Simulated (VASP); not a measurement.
Ta2N, 9 atoms in the cell. It takes space group P-31m (No. 162, trigonal). Conventional cell: a = 5.264 Å, b = 5.264 Å, c = 5.060 Å, α = 90.00°, β = 90.00°, γ = 120.00°. Within 2.9 Å of Ta (site symmetry m) lie 3 N at 2.15 to 2.17 Å. Within 2.9 Å of N (site symmetry 32) lie 6 Ta at 2.17 Å. Within 2.9 Å of N (site symmetry -3m) lie 6 Ta at 2.15 Å.  This cell differs from its parent crystal: strain +0.000 along x and y, +0.030 along z.

* Program: VASP 6.6.1
* Task: single point
* Functional: PBEsol
* Potentials or basis: VASP PAW PBE potentials, release 64 (Ta_pv, N)
* Cutoff: 520 eV
* k mesh: 12 × 12 × 8
* Occupations: gaussian, width 0.15 eV
* Spin: no spin polarisation
* Dipole correction: no
* Further INCAR settings: ALGO = Normal; EDIFF = 1e-06; NBANDS = 50

Potentials or basis: VASP PAW PBE potentials, release 64 (Ta_pv, N).

The run is started by

```console
$ cat potpaw_PBE.64/Ta_pv/POTCAR potpaw_PBE.64/N/POTCAR > POTCAR
$ mpirun -np 1 vasp_std > vasp.out
```

Hardware: 1 thread of Intel(R) Xeon(R) Platinum 8488C (Sapphire Rapids), with other jobs on the host.

Estimate the wall time of this run.

Run time: 8.6 min on 1 thread of Intel(R) Xeon(R) Platinum 8488C (Sapphire Rapids) (shared host), peak memory 0.65 GiB. Counts: scf iterations 14, k points 131.
